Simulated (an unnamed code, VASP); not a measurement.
# MgZn7O8 in VASP and in the unnamed code

File INCAR:

```
SYSTEM = MgZn7O8
PREC = Accurate
ENCUT = 600
EDIFF = 1E-6
ISMEAR = 0
SIGMA = 0.1
LREAL = .FALSE.
LASPH = .TRUE.
NELM = 120
ALGO = Normal
ISIF = 2
LWAVE = .FALSE.
LCHARG = .FALSE.
NBANDS = 81
GGA_COMPAT = .FALSE.
```

The input KPOINTS:

```
Automatic mesh
0
G
  4 4 4
  0 0 0
```

File POSCAR:

```
MgZn7O8
1.0
    3.2537500000      0.0000000000      5.1918750000
    3.2537500000      0.0000000000     -5.1918750000
   -3.2537500000      5.6356603151      0.0000000000
Mg Zn O
1 7 8
Direct
    0.1666666700      0.1666666700      0.3333333300
    0.1666666700      0.1666666700      0.8333333300
    0.6666666700      0.6666666700      0.3333333300
    0.6666666700      0.6666666700      0.8333333300
    0.0833333300      0.5833333300      0.1666666700
    0.5833333300      0.0833333300      0.1666666700
    0.0833333300      0.5833333300      0.6666666700
    0.5833333300      0.0833333300      0.6666666700
    0.4166666700      0.9166666700      0.3333333300
    0.9166666700      0.4166666700      0.3333333300
    0.4166666700      0.9166666700      0.8333333300
    0.9166666700      0.4166666700      0.8333333300
    0.3333333300      0.3333333300      0.1666666700
    0.3333333300      0.3333333300      0.6666666700
    0.8333333300      0.8333333300      0.1666666700
    0.8333333300      0.8333333300      0.6666666700
```

Input for the unnamed code:

```yaml
crystal:
  lattice:
    - [3.25375, 0.0, 5.191875]
    - [3.25375, 0.0, -5.191875]
    - [-3.25375, 5.6356603151, 0.0]
  atoms:
    - { symbol: Mg, position: [0.16666667, 0.16666667, 0.33333333] }
    - { symbol: Zn, position: [0.16666667, 0.16666667, 0.83333333] }
    - { symbol: Zn, position: [0.66666667, 0.66666667, 0.33333333] }
    - { symbol: Zn, position: [0.66666667, 0.66666667, 0.83333333] }
    - { symbol: Zn, position: [0.08333333, 0.58333333, 0.16666667] }
    - { symbol: Zn, position: [0.58333333, 0.08333333, 0.16666667] }
    - { symbol: Zn, position: [0.08333333, 0.58333333, 0.66666667] }
    - { symbol: Zn, position: [0.58333333, 0.08333333, 0.66666667] }
    - { symbol: O, position: [0.41666667, 0.91666667, 0.33333333] }
    - { symbol: O, position: [0.91666667, 0.41666667, 0.33333333] }
    - { symbol: O, position: [0.41666667, 0.91666667, 0.83333333] }
    - { symbol: O, position: [0.91666667, 0.41666667, 0.83333333] }
    - { symbol: O, position: [0.33333333, 0.33333333, 0.16666667] }
    - { symbol: O, position: [0.33333333, 0.33333333, 0.66666667] }
    - { symbol: O, position: [0.83333333, 0.83333333, 0.16666667] }
    - { symbol: O, position: [0.83333333, 0.83333333, 0.66666667] }
basis:
  ecutwfc: 420
kpoints:
  mp_grid: { grid: [4, 4, 4] }
hamiltonian:
  xc: lda
  pseudopotentials: { kind: paw, paw: { folder: soft_1 } }
scf:
  occupations: { method: gaussian, width: 0.1 }
output:
  forces: true
  stress: true
  eigenvalues: true
```

Alike in both runs: task single point; functional LDA; k mesh 4 × 4 × 4; occupations gaussian, width 0.1 eV; no spin polarisation.

```csv
,VASP,unnamed code
version,VASP 6.6.1,unnamed code
potentials or method,"VASP PAW LDA potentials, release 64 (Mg, Zn, O), cutoff 600 eV","scalar-relativistic, plane waves, PAW"
valence electrons in the cell,134,142
```

The unnamed code gave:

* gap on the k mesh at the Fermi level (eV): 1.11
* least direct gap on the mesh (eV): 1.11
* pressure (GPa): -0.9
* traceless stress, the component that is largest in VASP (GPa): -7.72
* rms of the force components (eV/Å): 0.096

Task: Estimate VASP's values.

Result: gap on the k mesh at the Fermi level (eV): 1.13; least direct gap on the mesh (eV): 1.13; pressure (GPa): -0.2; traceless stress, the component that is largest in VASP (GPa): -8.71; rms of the force components (eV/Å): 0.089.

LDA's correlation is that of Perdew and Zunger in VASP and of Perdew and Wang (1992) in the unnamed code. Atom by atom the forces differ by 0.018 eV/Å (rms over components). VASP's potentials hold 134 valence electrons a cell and the unnamed code's 142, so a difference there can come from the potentials and not from the codes.

Cost of the runs:

- unnamed code: 4.9 s of wall time on 8 threads of an Intel Xeon Platinum 8375C (Ice Lake), started by `dft run input.yaml --threads 8 --pin off --max-ram 24576MiB --backend cpu --events-out ev --progress --plain --runs-dir out`.

Each time is that of a single run on a host shared with other jobs, which can slow it. A run may also have computed things that aren't shown. The unnamed code was a development build. These times show the scale of the cost.
